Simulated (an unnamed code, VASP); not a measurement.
## One calculation of Al3BAs2, two programs

The input INCAR:

```
PREC = Accurate
ENCUT = 600
EDIFF = 1E-6
ISMEAR = 0
SIGMA = 0.1
LREAL = False
LASPH = True
NELM = 80
ALGO = Normal
ISIF = 3
LWAVE = False
LCHARG = False
GGA = PE
IBRION = 2
NSW = 100
EDIFFG = -0.01
```

File KPOINTS:

```
regular mesh
0
Gamma
  10 10 4
```

Contents of POSCAR:

```
Al3BAs2
1.0
    3.8975035505      0.0000000000      0.0000000000
    0.0000000000      3.8975035505      0.0000000000
    0.0000000000      0.0000000000      9.4436899158
Al B As
3 1 2
Direct
    0.0000000000      0.5000000000      0.5917767838
    0.5000000000      0.0000000000      0.4082232162
    0.5000000000      0.5000000000      0.0000000000
    0.0000000000      0.0000000000      0.5000000000
    0.5000000000      0.5000000000      0.7544482950
    0.5000000000      0.5000000000      0.2455517050
```

Input for the unnamed code:

```yaml
crystal:
  lattice:
    - [3.8975035505, 0.0, 0.0]
    - [0.0, 3.8975035505, 0.0]
    - [0.0, 0.0, 9.4436899158]
  atoms:
    - { symbol: Al, position: [0.0, 0.5, 0.5917767838] }
    - { symbol: Al, position: [0.5, 0.0, 0.4082232162] }
    - { symbol: Al, position: [0.5, 0.5, 0.0] }
    - { symbol: B, position: [0.0, 0.0, 0.5] }
    - { symbol: As, position: [0.5, 0.5, 0.754448295] }
    - { symbol: As, position: [0.5, 0.5, 0.245551705] }
basis:
  ecutwfc: 420
kpoints:
  mp_grid: { grid: [10, 10, 4] }
hamiltonian:
  xc: pbe
scf:
  occupations: { method: gaussian, width: 0.1 }
output:
  forces: true
  stress: true
  eigenvalues: true
relax:
  adjacent_minimum: "off"
  f_tol: 0.01
  max_steps: 80
  cell: { stress_tol: 0.05 }
```

Alike in both runs: task relaxation of cell and atoms; functional PBE; k mesh 10 × 10 × 4; occupations gaussian, width 0.1 eV; no spin polarisation.

|  | VASP | unnamed code |
| --- | --- | --- |
| version | VASP 6.6.1 | unnamed code |
| potentials or method | VASP PAW PBE potentials, release 64 (Al, B, As) | scalar-relativistic, plane waves, PAW |
| plane-wave cutoff (eV) | 600 | 420 |
| valence electrons in the cell | 22 | 42 |

The unnamed code gave:

```
gap on the k mesh at the Fermi level, each at its own relaxed structure (eV)  : none
relaxed volume (Å³/atom)                                                      : 23.77
relaxed length of the cell vector where the two differ most in proportion (Å) : 9.511
```

**Question.** Which values does VASP return?

**Answer.** gap on the k mesh at the Fermi level, each at its own relaxed structure (eV): none; relaxed volume (Å³/atom): 23.79; relaxed length of the cell vector where the two differ most in proportion (Å): 9.521.

A gap of «none» marks a metal or a gap that the smearing closes. VASP's potentials hold 22 valence electrons a cell and the unnamed code's 42, so a difference there can come from the potentials and not from the codes.

Run times:

- unnamed code: 103 s of wall time on 1 thread of an Intel Xeon at 2.7 GHz, started by `dft run input.yaml --threads 1 --pin off --max-ram 2560MiB --backend cpu --events-out ev --progress --plain --runs-dir out`.

Each time is that of a single run on a shared host, so it is rough. The unnamed code's time covers its whole relaxation, of 4 steps. The unnamed code was a development build.
